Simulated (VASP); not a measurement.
# Ge (Fd-3m) in VASP: a series of runs

The runs below take Ge through single point, with PBE.

Program: VASP 6.6.1. These are calculated values, not measurements. Logs are shortened: lines on timing, memory, paths and dates and some standing lists are left out, and cuts for length are marked.

**1. The cell of the first run**

The structure is cubic, space group Fd-3m (No. 227). The conventional cell has a = 5.674 Å, b = 5.674 Å, c = 5.674 Å, α = 90.00°, β = 90.00°, γ = 90.00°. Ge (site symmetry -43m) has 4 Ge at 2.46 Å within 3.2 Å.

**2. Single point, PBE**

File INCAR:

```
PREC = Accurate
ENCUT = 500
EDIFF = 1E-6
ISMEAR = -1
SIGMA = 0.02
LREAL = False
LASPH = True
NELM = 120
ALGO = Normal
ISIF = 2
LWAVE = False
LCHARG = False
GGA = PE
NBANDS = 21
GGA_COMPAT = False
```

File KPOINTS:

```
regular mesh
0
Gamma
  8 8 8
```

File POSCAR:

```
Ge
1.0
    0.0000000000      2.8368734366      2.8368734366
    2.8368734366      0.0000000000      2.8368734366
    2.8368734366      2.8368734366      0.0000000000
Ge
2
Direct
    0.0000000000      0.0000000000      0.0000000000
    0.2500000000      0.2500000000      0.2500000000
```

Potentials or basis: VASP PAW PBE potentials, release 64 (Ge_d).

The run is started by

```
cat potpaw_PBE.64/Ge_d/POTCAR > POTCAR
mpirun -np 1 vasp_std > vasp.out
```

OUTCAR:

```text
PREC = Accurate
   ENCUT = 500
   EDIFF = 1E-6
   ISMEAR = -1
   LREAL = False
   LASPH = True
   NELM = 120
   ISIF = 2
   GGA = PE

 ion  position               nearest neighbor table
   1  0.000  0.000  0.000-   2 2.46   2 2.46   2 2.46   2 2.46
   2  0.250  0.250  0.250-   1 2.46   1 2.46   1 2.46   1 2.46

  LATTYP: Found a face centered cubic cell.
 ALAT       =     5.6737468732

  Lattice vectors:

 A1 = (   0.0000000000,   2.8368734366,   2.8368734366)
 A2 = (   2.8368734366,   0.0000000000,   2.8368734366)
 A3 = (   2.8368734366,   2.8368734366,   0.0000000000)

Analysis of symmetry for initial positions (statically):
=====================================================================
 Subroutine PRICEL returns:
 Original cell was already a primitive cell.

 Routine SETGRP: Setting up the symmetry group for a
 face centered cubic supercell.

 Subroutine GETGRP returns: Found 48 space group operations
 (whereof 24 operations were pure point group operations)
 out of a pool of 48 trial point group operations.

The static configuration has the point symmetry T_d .
 The point group associated with its full space group is O_h .

Analysis of symmetry for dynamics (positions and initial velocities):
=====================================================================
 Subroutine PRICEL returns:
 Original cell was already a primitive cell.

 Routine SETGRP: Setting up the symmetry group for a
 face centered cubic supercell.

 Subroutine GETGRP returns: Found 48 space group operations
 (whereof 24 operations were pure point group operations)
 out of a pool of 48 trial point group operations.

The dynamic configuration has the point symmetry T_d .
 The point group associated with its full space group is O_h .

 Subroutine INISYM returns: Found 48 space group operations
 (whereof 24 operations are pure point group operations),
 and found     1 'primitive' translations

----------------------------------------------------------------------------------------

                                     Primitive cell

  volume of cell :      45.6615

  direct lattice vectors                    reciprocal lattice vectors
     0.000000000  2.836873437  2.836873437    -0.176250373  0.176250373  0.176250373
     2.836873437  0.000000000  2.836873437     0.176250373 -0.176250373  0.176250373
     2.836873437  2.836873437  0.000000000     0.176250373  0.176250373 -0.176250373

  length of vectors
     4.011944889  4.011944889  4.011944889     0.305274600  0.305274600  0.305274600

  position of ions in fractional coordinates (direct lattice)
     0.000000000  0.000000000  0.000000000
     0.250000000  0.250000000  0.250000000

  ion indices of the primitive-cell ions
   primitive index   ion index
                 1           1
                 2           2

----------------------------------------------------------------------------------------

 KPOINTS: regular mesh

Automatic generation of k-mesh.
 Grid dimensions read from file:
 generate k-points for:    8    8    8

 Generating k-lattice:

  Cartesian coordinates                     Fractional coordinates (reciprocal lattice)
    -0.022031297  0.022031297  0.022031297     0.125000000  0.000000000  0.000000000
     0.022031297 -0.022031297  0.022031297     0.000000000  0.125000000  0.000000000
     0.022031297  0.022031297 -0.022031297     0.000000000  0.000000000  0.125000000

  Length of vectors
     0.038159325  0.038159325  0.038159325

  Shift w.r.t. Gamma in fractional coordinates (k-lattice)
     0.000000000  0.000000000  0.000000000

 Subroutine IBZKPT returns following result:
 ===========================================

 Found     29 irreducible k-points:

 Following reciprocal coordinates:
            Coordinates               Weight
  0.000000  0.000000  0.000000      1.000000
  0.125000  0.000000  0.000000      8.000000
  0.250000  0.000000  0.000000      8.000000
  0.375000  0.000000  0.000000      8.000000
  0.500000  0.000000  0.000000      4.000000
  0.125000  0.125000  0.000000      6.000000
[... 16 lines left out ...]
  0.500000  0.250000  0.125000     48.000000
 -0.375000  0.250000  0.125000     24.000000
 [... further k-points ...]
   k-points           NKPTS =     29   k-points in BZ     NKDIM =     29   number of bands    NBANDS=     21
   number of dos      NEDOS =    301   number of ions     NIONS =      2
   total plane-waves  NPLWV =  27000
   dimension x,y,z NGX =    30 NGY =   30 NGZ =   30
   dimension x,y,z NGXF=    60 NGYF=   60 NGZF=   60
   ions per type =               2
   NGX,Y,Z   is equivalent  to a cutoff of  12.43, 12.43, 12.43 a.u.
   NGXF,Y,Z  is equivalent  to a cutoff of  24.86, 24.86, 24.86 a.u.
 SYSTEM =  unknown system
   PREC   = accura    normal or accurate (medium, high low for compatibility)
   ISTART =      0    job   : 0-new  1-cont  2-samecut
   ICHARG =      2    charge: 1-file 2-atom 10-const
   ISPIN  =      1    spin polarized calculation?
   LNONCOLLINEAR =      F non collinear calculations
   LSORBIT =      F    spin-orbit coupling
   LASPH  =      T    aspherical Exc in radial PAW
   ENCUT  =  500.0 eV  36.75 Ry    6.06 a.u.   7.31  7.31  7.31*2*pi/ulx,y,z
   NELM   =    120;   NELMIN=  2; NELMDL= -5     # of ELM steps
   EDIFF  = 0.1E-05   stopping-criterion for ELM
   LREAL  =      F    real-space projection
   EDIFFG = 0.1E-04   stopping-criterion for IOM
   NSW    =      0    number of steps for IOM
   IBRION =     -1    ionic relax: 0-MD 1-quasi-New 2-CG
   NFREE  =      0    steps in history (QN), initial steepest desc. (CG)
   ISIF   =      2    stress and relaxation
   ISYM   =      2    0-nonsym 1-usesym 2-fastsym
   POTIM  = 0.5000    time-step for ionic-motion
   TEBEG  =    0.0;   TEEND  =   0.0 temperature during run
   PSTRESS=    0.0 pullay stress
   NELECT =      28.0000    total number of electrons
   NUPDOWN=      -1.0000    fix difference up-down
   EMIN   =  10.00;   EMAX   =-10.00  energy-range for DOS
   EFERMI =   0.00;   METHOD = LEGACY
   ISMEAR =    -1;   SIGMA  =   0.02  broadening in eV -4-tet -1-fermi 0-gaus
   EFERMI_NEDOS =   21; number of points for ismear=-14 and -15
   IALGO  =     38    algorithm
   IMIX   =      4    mixing-type and parameters
     AMIX     =   0.40;   BMIX     =  1.00
     AMIX_MAG =   1.60;   BMIX_MAG =  1.00
  volume/ion in A,a.u.               =      22.83       154.07
  Fermi-wavevector in a.u.,A,eV,Ry     =   1.390841  2.628309 26.319644  1.934439
  Thomas-Fermi vector in A             =   2.514738
   LORBIT       =      0    0 simple, 1 ext, 2 COOP (PROOUT), +10 PAW based schemes
   GGA     = PE    functional components
   LHFCALC =     F    Hartree Fock is set to
   AEXX    =    0.0000 exact exchange contribution
   IVDW    =     0    specifies the selected vdW correction
   LEPSILON=     F    determine dielectric tensor
   LRPA    =     F    only Hartree local field effects (RPA)
 non-spin polarized calculation
  energy-cutoff  :      500.00
  volume of cell :       45.66
 maximum number of plane-waves:      1211
 NGX is ok and might be reduce to    30

 number of electron      28.0000015 magnetization

 Free energy of the ion-electron system (eV)
  ---------------------------------------------------
  ext. energy  EPLUGINS =         0.00000000
  ---------------------------------------------------
  free energy    TOTEN  =        -9.00647838 eV

  energy without entropy =       -9.00631385  energy(sigma->0) =       -9.00639611

 E-fermi :   4.9282     XC(G=0):  -9.8828

 val. band max:        4.9127702481   @ k =   0.0000   0.0000   0.0000
 cond. band min:       5.0715434122   @ k =   0.5000   0.0000   0.0000
 fundamental gap:      0.1587731641
 Fermi energy:         4.9281554483

 k-point     1 :       0.0000    0.0000    0.0000
  band No.  band energies     occupation
      1     -19.8897      2.00000
      2     -19.8897      2.00000
      3     -19.8897      2.00000
      4     -19.8541      2.00000
      5     -19.8541      2.00000
      6     -19.6481      2.00000
[... 13 lines left out ...]
     20      14.3718      0.00000
     21      14.3718      0.00000

 k-point     2 :       0.1250    0.0000    0.0000
  band No.  band energies     occupation
      1     -19.8975      2.00000
      2     -19.8975      2.00000
      3     -19.8872      2.00000
      4     -19.8431      2.00000
      5     -19.8431      2.00000
      6     -19.6599      2.00000
[... 13 lines left out ...]
     20      13.4816      0.00000
     21      13.4816      0.00000

 k-point     3 :       0.2500    0.0000    0.0000
  band No.  band energies     occupation
      1     -19.9074      2.00000
      2     -19.9074      2.00000
      3     -19.8812      2.00000
      4     -19.8263      2.00000
      5     -19.8263      2.00000
      6     -19.6734      2.00000
[... 13 lines left out ...]
     20      13.2322      0.00000
     21      13.2322      0.00000

 k-point     4 :       0.3750    0.0000    0.0000
  band No.  band energies     occupation
      1     -19.9124      2.00000
      2     -19.9124      2.00000
      3     -19.8750      2.00000
      4     -19.8160      2.00000
      5     -19.8160      2.00000
      6     -19.6805      2.00000
[... 13 lines left out ...]
     20      14.3955      0.00000
     21      14.3955      0.00000

 k-point     5 :       0.5000    0.0000    0.0000
  band No.  band energies     occupation
      1     -19.9136      2.00000
      2     -19.9136      2.00000
      3     -19.8724      2.00000
      4     -19.8132      2.00000
      5     -19.8132      2.00000
      6     -19.6821      2.00000
[... 13 lines left out ...]
     20      15.9006      0.00000
     21      16.0919      0.00000
[... 382 lines left out ...]
     20      16.4388      0.00000
     21      17.7074      0.00000

 k-point    22 :       0.3750    0.2500    0.1250
  band No.  band energies     occupation
      1     -19.9177      2.00000
      2     -19.9153      2.00000
      3     -19.8732      2.00000
      4     -19.8188      2.00000
      5     -19.7909      2.00000
      6     -19.7230      2.00000
[... 13 lines left out ...]
     20      15.0088      0.00000
     21      15.2696      0.00000

 k-point    23 :       0.5000    0.2500    0.1250
  band No.  band energies     occupation
      1     -19.9293      2.00000
      2     -19.9215      2.00000
      3     -19.8519      2.00000
      4     -19.8042      2.00000
      5     -19.7785      2.00000
      6     -19.7314      2.00000
[... 13 lines left out ...]
     20      14.5457      0.00000
     21      16.4008      0.00000

 k-point    24 :      -0.3750    0.2500    0.1250
  band No.  band energies     occupation
      1     -19.9344      2.00000
      2     -19.9229      2.00000
      3     -19.8423      2.00000
      4     -19.7934      2.00000
      5     -19.7800      2.00000
      6     -19.7265      2.00000
[... 13 lines left out ...]
     20      15.8498      0.00000
     21      16.3360      0.00000

 [... further k-points ...]

------------------------ aborting loop because EDIFF is reached ----------------------------------------

  FORCE on cell =-STRESS in cart. coord.  units (eV):
  Direction    XX          YY          ZZ          XY          YZ          ZX
  --------------------------------------------------------------------------------------
  -------------------------------------------------------------------------------------
  Total        0.8157884      0.8157884      0.8157884     -0.0000000      0.0000000     -0.0000000
  in kB       28.6245218     28.6245218     28.6245218     -0.0000000      0.0000000     -0.0000000
  external PRESSURE =      28.6245218 kB  Pullay stress =       0.0000000 kB

 VOLUME and BASIS-vectors are now :
 -----------------------------------------------------------------------------
  energy-cutoff  :      500.00
  volume of cell :       45.66
      direct lattice vectors                 reciprocal lattice vectors
     0.000000000  2.836873437  2.836873437    -0.176250373  0.176250373  0.176250373
     2.836873437  0.000000000  2.836873437     0.176250373 -0.176250373  0.176250373
     2.836873437  2.836873437  0.000000000     0.176250373  0.176250373 -0.176250373

 POSITION                                       TOTAL-FORCE (eV/Angst)
 -----------------------------------------------------------------------------------
      0.00000      0.00000      0.00000         0.000000     -0.000000      0.000000
      1.41844      1.41844      1.41844        -0.000000      0.000000     -0.000000
 -----------------------------------------------------------------------------------
    total drift:                                0.000000     -0.000000      0.000000

  FREE ENERGIE OF THE ION-ELECTRON SYSTEM (eV)
  ---------------------------------------------------
  free  energy   TOTEN  =        -9.0064783791 eV

  energy  without entropy=       -9.0063138471  energy(sigma->0) =       -9.00639611
```

It took 24 s on 1 thread of Intel Xeon (Emerald Rapids), shared host; peak memory 0.17 GiB.

What came out:

```yaml
Free_energy: -9.0065 eV
Pressure: 2.9 GPa
Band_gap_on_the_k_mesh: zero (filled and empty bands touch)
```

Levels at points of the mesh, in eV from the Fermi level:
```tsv
k point	band 11	band 12	band 13	band 14	band 15	band 16	band 17	band 18
(0.00, 0.00, 0.00)	-12.72	-0.06	-0.02	-0.02	-0.02	2.53	2.53	2.53
(0.50, 0.00, 0.00)	-10.65	-7.57	-1.41	-1.41	0.14	3.73	3.73	7.11
(0.50, 0.50, 0.00)	-8.87	-8.87	-3.06	-3.06	0.75	0.75	9.43	9.43
```

Caveat: semilocal functionals underestimate gaps, and a narrow one can read as zero.

**3. Single point, PBE (25.34 Å³/atom)**

This run uses another cell than the first one, of 25.34 Å³/atom.

File INCAR:

```
SYSTEM = Ge
  ALGO = Normal
  EDIFF = 1E-6
  ENCUT = 500
  GGA = PE
  GGA_COMPAT = .FALSE.
  ISIF = 2
  ISMEAR = -1
  LASPH = .TRUE.
  LCHARG = .FALSE.
  LREAL = .FALSE.
  LWAVE = .FALSE.
  NBANDS = 21
  NELM = 120
  PREC = Accurate
  SIGMA = 0.02
```

File KPOINTS:

```
k-points
0
G
  6 6 6
  0 0 0
```

File POSCAR:

```
Ge
1.0
    0.0000000000      2.9370962702      2.9370962702
    2.9370962702      0.0000000000      2.9370962702
    2.9370962702      2.9370962702      0.0000000000
Ge
2
Direct
    0.0000000000      0.0000000000      0.0000000000
    0.2500000000      0.2500000000      0.2500000000
```

Potentials or basis: VASP PAW PBE potentials, release 64 (Ge_d).

The run is started by

```
cat potpaw_PBE.64/Ge_d/POTCAR > POTCAR
mpirun -np 1 vasp_std > vasp.out
```

Run time: 14 s. Hardware: 1 thread of Intel Xeon 8481C, shared host; peak memory 0.16 GiB.

It converged, with:

```yaml
Free_energy: -8.9675 eV
Pressure: -2.9 GPa
Band_gap_on_the_k_mesh: zero (bands 14 and 15 overlap by 0.13 eV)
```

Levels at points of the mesh, in eV from the Fermi level:
| k point | band 12 | band 13 | band 14 | band 15 | band 16 | band 17 |
| --- | --- | --- | --- | --- | --- | --- |
| (0.00, 0.00, 0.00) | -0.82 | 0.13 | 0.13 | 0.13 | 2.63 | 2.63 |
| (0.50, 0.00, 0.00) | -7.00 | -1.11 | -1.11 | 0.00 | 3.80 | 3.80 |
| (0.50, 0.50, 0.00) | -8.36 | -2.57 | -2.57 | 1.01 | 1.01 | 8.74 |

Caveat: semilocal functionals underestimate gaps, and a narrow one can read as zero.

(Part 1 of 2 ends here.)

The gap in the log of VASP goes by the Fermi energy; the results here count the filled bands.